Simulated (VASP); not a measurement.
# CoPtO2 (R-3m) in VASP: single point with PBE

Aim: the single point of CoPtO2 with PBE.

Program: VASP 6.6.1. These are calculated values, not measurements. Logs are shortened: lines on timing, memory, paths and dates and some standing lists are left out, and cuts for length are marked.

**1. The cell of the first run**

It takes space group R-3m (No. 166, trigonal). Conventional cell: a = 2.825 Å, b = 2.825 Å, c = 17.818 Å, α = 90.00°, β = 90.00°, γ = 120.00°. Within 2.5 Å of Co (site symmetry -3m) lie 6 O at 1.90 Å. Within 2.6 Å of Pt (site symmetry -3m) lie 2 O at 2.00 Å. Within 2.5 Å of O (site symmetry 3m) lie 3 Co at 1.90 Å and 1 Pt at 2.00 Å.

**2. Single point, PBE**

The input, INCAR:

```
PREC = Accurate ; ENCUT = 520
EDIFF = 1E-7 ; ISMEAR = -1
SIGMA = 0.05 ; LREAL = False
LASPH = True ; NELM = 60
ALGO = Normal ; ISIF = 2
LWAVE = False ; LCHARG = False
GGA = PE ; NBANDS = 24
```

The input, KPOINTS:

```
regular mesh
0
Gamma
  12 12 12
```

The input, POSCAR:

```
CoPtO2
1.0
    1.4122699173      0.8153744169      5.9393891094
   -1.4122699173      0.8153744169      5.9393891094
    0.0000000000     -1.6307488338      5.9393891094
Co Pt O
1 1 2
Direct
    0.5000000000      0.5000000000      0.5000000000
    0.0000000000      0.0000000000      0.0000000000
    0.8877559700      0.8877559700      0.8877559700
    0.1122440300      0.1122440300      0.1122440300
```

Potentials or basis: VASP PAW PBE potentials, release 64 (Co, Pt, O).

Started as:

```sh
$ cat potpaw_PBE.64/Co/POTCAR potpaw_PBE.64/Pt/POTCAR potpaw_PBE.64/O/POTCAR > POTCAR
$ mpirun -np 1 vasp_std > vasp.out
```

OUTCAR:

```text
PREC = Accurate
   ENCUT = 520
   EDIFF = 1E-7
   ISMEAR = -1
   LREAL = False
   LASPH = True
   NELM = 60
   ISIF = 2
   GGA = PE

 ion  position               nearest neighbor table
   1  0.500  0.500  0.500-   4 1.90   3 1.90   4 1.90   4 1.90   3 1.90   3 1.90
   2  0.000  0.000  0.000-   3 2.00   4 2.00
   3  0.888  0.888  0.888-   1 1.90   1 1.90   1 1.90   2 2.00
   4  0.112  0.112  0.112-   1 1.90   1 1.90   1 1.90   2 2.00

  LATTYP: Found a trigonal (rhomboedric) cell.
 ALAT       =     6.1591951383
 COS(alpha) =     0.8948480128

  Lattice vectors:

 A1 = (   1.4122699173,   0.8153744169,   5.9393891094)
 A2 = (  -1.4122699173,   0.8153744169,   5.9393891094)
 A3 = (   0.0000000000,  -1.6307488338,   5.9393891094)

Analysis of symmetry for initial positions (statically):
=====================================================================
 Subroutine PRICEL returns:
 Original cell was already a primitive cell.

 Routine SETGRP: Setting up the symmetry group for a
 trigonal (rhombohedral) supercell.

 Subroutine GETGRP returns: Found 12 space group operations
 (whereof 12 operations were pure point group operations)
 out of a pool of 12 trial point group operations.

The static configuration has the point symmetry D_3d.

Analysis of symmetry for dynamics (positions and initial velocities):
=====================================================================
 Subroutine PRICEL returns:
 Original cell was already a primitive cell.

 Routine SETGRP: Setting up the symmetry group for a
 trigonal (rhombohedral) supercell.

 Subroutine GETGRP returns: Found 12 space group operations
 (whereof 12 operations were pure point group operations)
 out of a pool of 12 trial point group operations.

The dynamic configuration has the point symmetry D_3d.

 Subroutine INISYM returns: Found 12 space group operations
 (whereof 12 operations are pure point group operations),
 and found     1 'primitive' translations

----------------------------------------------------------------------------------------

                                     Primitive cell

  volume of cell :      41.0363

  direct lattice vectors                    reciprocal lattice vectors
     1.412269917  0.815374417  5.939389109     0.354039971  0.204405072  0.056122495
    -1.412269917  0.815374417  5.939389109    -0.354039971  0.204405072  0.056122495
     0.000000000 -1.630748834  5.939389109     0.000000000 -0.408810145  0.056122495

  length of vectors
[... 85 lines left out ...]
   NELM   =     60;   NELMIN=  2; NELMDL= -5     # of ELM steps
   EDIFF  = 0.1E-06   stopping-criterion for ELM
   LREAL  =      F    real-space projection
   EDIFFG = 0.1E-05   stopping-criterion for IOM
   NSW    =      0    number of steps for IOM
   IBRION =     -1    ionic relax: 0-MD 1-quasi-New 2-CG
   NFREE  =      0    steps in history (QN), initial steepest desc. (CG)
   ISIF   =      2    stress and relaxation
   ISYM   =      2    0-nonsym 1-usesym 2-fastsym
   POTIM  = 0.5000    time-step for ionic-motion
   TEBEG  =    0.0;   TEEND  =   0.0 temperature during run
   PSTRESS=    0.0 pullay stress
   NELECT =      31.0000    total number of electrons
   NUPDOWN=      -1.0000    fix difference up-down
   EMIN   =  10.00;   EMAX   =-10.00  energy-range for DOS
   EFERMI =   0.00;   METHOD = LEGACY
   ISMEAR =    -1;   SIGMA  =   0.05  broadening in eV -4-tet -1-fermi 0-gaus
   EFERMI_NEDOS =   21; number of points for ismear=-14 and -15
   IALGO  =     38    algorithm
   IMIX   =      4    mixing-type and parameters
     AMIX     =   0.40;   BMIX     =  1.00
     AMIX_MAG =   1.60;   BMIX_MAG =  1.00
  volume/ion in A,a.u.               =      10.26        69.23
  Fermi-wavevector in a.u.,A,eV,Ry     =   1.490983  2.817550 30.246177  2.223031
  Thomas-Fermi vector in A             =   2.603696
   LORBIT       =      0    0 simple, 1 ext, 2 COOP (PROOUT), +10 PAW based schemes
   GGA     = PE    functional components
   LHFCALC =     F    Hartree Fock is set to
   AEXX    =    0.0000 exact exchange contribution
   IVDW    =     0    specifies the selected vdW correction
   LEPSILON=     F    determine dielectric tensor
   LRPA    =     F    only Hartree local field effects (RPA)
 non-spin polarized calculation
  energy-cutoff  :      520.00
  volume of cell :       41.04
 maximum number of plane-waves:      1122
 NGX is ok and might be reduce to    48
   NGX = 23   NGY = 23   NGZ = 23

 number of electron      30.9999999 magnetization

 Free energy of the ion-electron system (eV)
  ---------------------------------------------------
  ext. energy  EPLUGINS =         0.00000000
  ---------------------------------------------------
  free energy    TOTEN  =       -26.41682690 eV

  energy without entropy =      -26.40612111  energy(sigma->0) =      -26.41147400

 E-fermi :   8.8260     XC(G=0): -12.6851

 val. band max:        8.8115616252   @ k =  -0.2500  -0.3333   0.0833
 cond. band min:       8.8301319716   @ k =  -0.1667   0.2500   0.1667
 fundamental gap:      0.0185703465
 Fermi energy:         8.8260213528

 k-point     1 :       0.0000    0.0000    0.0000
  band No.  band energies     occupation
      1     -12.8559      2.00000
      2     -10.9532      2.00000
      3      -0.9155      2.00000
      4       1.6599      2.00000
      5       2.2330      2.00000
      6       2.2330      2.00000
[... 637 lines left out ...]
     23      21.8403      0.00000
     24      22.2096      0.00000

 [... further k-points ...]

------------------------ aborting loop because EDIFF is reached ----------------------------------------

  FORCE on cell =-STRESS in cart. coord.  units (eV):
  Direction    XX          YY          ZZ          XY          YZ          ZX
  --------------------------------------------------------------------------------------
  -------------------------------------------------------------------------------------
  Total        1.5538830      1.5538830      1.8522532      0.0000000      0.0000000      0.0000000
  in kB       60.6681947     60.6681947     72.3174506      0.0000000      0.0000000      0.0000000
  external PRESSURE =      64.5512800 kB  Pullay stress =       0.0000000 kB

 VOLUME and BASIS-vectors are now :
 -----------------------------------------------------------------------------
  energy-cutoff  :      520.00
  volume of cell :       41.04
      direct lattice vectors                 reciprocal lattice vectors
     1.412269917  0.815374417  5.939389109     0.354039971  0.204405072  0.056122495
    -1.412269917  0.815374417  5.939389109    -0.354039971  0.204405072  0.056122495
     0.000000000 -1.630748834  5.939389109     0.000000000 -0.408810145  0.056122495

 POSITION                                       TOTAL-FORCE (eV/Angst)
 -----------------------------------------------------------------------------------
      0.00000      0.00000      8.90908        -0.000000     -0.000000     -0.000000
      0.00000      0.00000      0.00000         0.000000      0.000000     -0.000000
      0.00000      0.00000     15.81818         0.000000     -0.000000      0.050969
      0.00000      0.00000      1.99998         0.000000      0.000000     -0.050969
 -----------------------------------------------------------------------------------
    total drift:                               -0.000000      0.000000     -0.000000

  FREE ENERGIE OF THE ION-ELECTRON SYSTEM (eV)
  ---------------------------------------------------
  free  energy   TOTEN  =       -26.4168269017 eV

  energy  without entropy=      -26.4061211077  energy(sigma->0) =      -26.41147400
```

OSZICAR:

```text
N       E                     dE             d eps       ncg     rms          rms(c)
DAV:   1     0.237920421884E+03    0.23792E+03   -0.15132E+04  9184   0.143E+03
DAV:   2    -0.137552989084E+02   -0.25168E+03   -0.22590E+03  9920   0.342E+02
DAV:   3    -0.311209693458E+02   -0.17366E+02   -0.16879E+02 11008   0.101E+02
DAV:   4    -0.313735379648E+02   -0.25257E+00   -0.25241E+00 10504   0.124E+01
DAV:   5    -0.313793586364E+02   -0.58207E-02   -0.58204E-02 11480   0.190E+00    0.272E+01
DAV:   6    -0.329250747680E+02   -0.15457E+01   -0.26815E+01 10672   0.927E+01    0.355E+01
DAV:   7    -0.275286139624E+02    0.53965E+01   -0.22125E+01 11672   0.122E+02    0.176E+01
DAV:   8    -0.264086926001E+02    0.11199E+01   -0.53973E+00 12784   0.214E+01    0.573E+00
DAV:   9    -0.264160213213E+02   -0.73287E-02   -0.29966E-01 10160   0.482E+00    0.180E+00
DAV:  10    -0.264179967026E+02   -0.19754E-02   -0.10798E-02 13488   0.104E+00    0.679E-01
DAV:  11    -0.264173708453E+02    0.62586E-03   -0.27929E-03 13720   0.678E-01    0.370E-01
DAV:  12    -0.264168734388E+02    0.49741E-03   -0.57252E-04 13576   0.423E-01    0.132E-01
DAV:  13    -0.264168281531E+02    0.45286E-04   -0.19028E-04 13432   0.157E-01    0.243E-02
DAV:  14    -0.264168295769E+02   -0.14238E-05   -0.12877E-05 12304   0.403E-02    0.236E-02
DAV:  15    -0.264168269242E+02    0.26526E-05   -0.22884E-06 12816   0.256E-02    0.566E-03
DAV:  16    -0.264168269017E+02    0.22557E-07   -0.76787E-07 12168   0.104E-02
   1 F= -.26416827E+02 E0= -.26411474E+02  d E =-.107058E-01
```

Wall time 11 min (1 thread of Intel Xeon Platinum 8259CL at 2.50GHz (Skylake/Cascade Lake), shared host); peak memory 0.46 GiB.

Results:

- Free energy: -26.4168 eV
- Pressure: 6.5 GPa
- Largest force: 0.051 eV/Å

Forces on the atoms (eV/Å):
```
Co   0.000  0.000  0.000
Pt   0.000  0.000  0.000
O    0.000  0.000  0.051
O    0.000  0.000 -0.051
```

Caveat: spin-orbit coupling is left out, which moves the levels of the heavy elements; an odd number of electrons without spin polarisation forces a metal; a magnetic or distorted state may lie lower; the run has no spin polarisation; semilocal functionals often make such compounds metallic where correlation or magnetic order opens a gap, which also shifts bond lengths.
